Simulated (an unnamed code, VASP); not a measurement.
# One calculation of YMn3, two programs

```
Y Mn
1.0
     4.20059    0.00000    0.00000
     0.00000    4.20059    0.00000
     0.00000    0.00000    4.20059
Y Mn
1 3
Direct
  0.00000 0.00000 0.00000
  0.00000 0.50000 0.50000
  0.50000 0.50000 0.00000
  0.50000 0.00000 0.50000
```

Alike in both runs: task single point; functional PBE; k mesh 8 × 8 × 8; occupations gaussian, width 0.05 eV; collinear spin.

|  | VASP | unnamed code |
| --- | --- | --- |
| version | VASP 6.6.1 | unnamed code |
| potentials or method | VASP PAW PBE potentials, release 64 (Y_sv, Mn_pv) | scalar-relativistic, plane waves, PAW |
| plane-wave cutoff (eV) | 520 | 420 |
| valence electrons in the cell | 50 | 56 |

|  | VASP | unnamed code | unnamed code less VASP |
| --- | --- | --- | --- |
| gap on the k mesh at the Fermi level (eV) | none | none | - |
| pressure (GPa) | -5.0 | -5.0 | +0.02 |
| net moment per atom (μB) | 2.47 | 2.47 | 0.000 |
| size of the moment on the site where the two differ most (μB) | 0.31 | 0.22 | -0.088 |

Site moments also hang on the region over which each program counts them. A gap of «none» marks a metal or a gap that the smearing closes. VASP's potentials hold 50 valence electrons a cell and the unnamed code's 56, so a difference there can come from the potentials and not from the codes.

Time and hardware:

|  | VASP | unnamed code |
| --- | --- | --- |
| wall time | not given | 19 s |
| run on | 1 core | 2 threads |
| processor | AMD EPYC 9R45 (Zen 5) | Arm Neoverse N1 |
| launch command | `mpirun -np 1 vasp_std > vasp.out` | `dft run input.yaml --threads 2 --pin off --max-ram 2662MiB --backend cpu --events-out ev --progress --plain --runs-dir out` |

Each run was timed once on a shared host, so it is rough. A time includes anything else that the run computed. The unnamed code was a development build. These times show the scale of the cost.
